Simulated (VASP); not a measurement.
Here is a VASP 6.6.1 calculation.

File INCAR:

```
PREC     = Accurate       # precision mode
ENCUT    = 600            # plane-wave cutoff, eV
EDIFF    = 1E-6           # SCF threshold, eV
ISMEAR   = -1             # smearing method
SIGMA    = 0.01           # smearing width, eV
LREAL    = False          # projectors in reciprocal space
LASPH    = True           # aspherical terms in the spheres
NELM     = 120            # most SCF steps
ALGO     = Normal         # electronic algorithm
ISIF     = 2              # what is computed and relaxed
LWAVE    = False          # write WAVECAR
LCHARG   = False          # write CHGCAR
GGA      = PE             # functional
NBANDS   = 16             # bands
GGA_COMPAT= False
```

The input KPOINTS:

```
regular mesh
0
Gamma
  15 15 4
```

The input POSCAR:

```
C
1.0
    2.4665665061      0.0000000000      0.0000000000
   -1.2332832531      2.1361092544      0.0000000000
    0.0000000000      0.0000000000      8.5267424969
C
4
Direct
    1.0000000000      1.0000000000      0.2500000000
    0.0000000000      0.0000000000      0.7500000000
    0.3333333333      0.6666666667      0.2500000000
    0.6666666667      0.3333333333      0.7500000000
```

Potentials or basis: VASP PAW PBE potentials, release 64 (C).

Run with:

```bash
$ cat potpaw_PBE.64/C/POTCAR > POTCAR
$ mpirun -np 1 vasp_std > vasp.out
```

What does it give for the pressure?

0.0 GPa.

What does it give for the band gap on the k mesh?

Zero (filled and empty bands touch).

Stress tensor (GPa, compression positive):
```
 0.14  0.00  0.00
 0.00  0.14  0.00
 0.00  0.00 -0.23
```

Caveat: this functional lacks dispersion, which binds layers or chains, so the pressure and a relaxed spacing across them are unreliable.

Timing: the PBE single point behind this (4 atoms in its input) took 48 s (wall time) on one MPI rank of Intel Xeon 8481C. The host was shared with other jobs, which can slow a run.
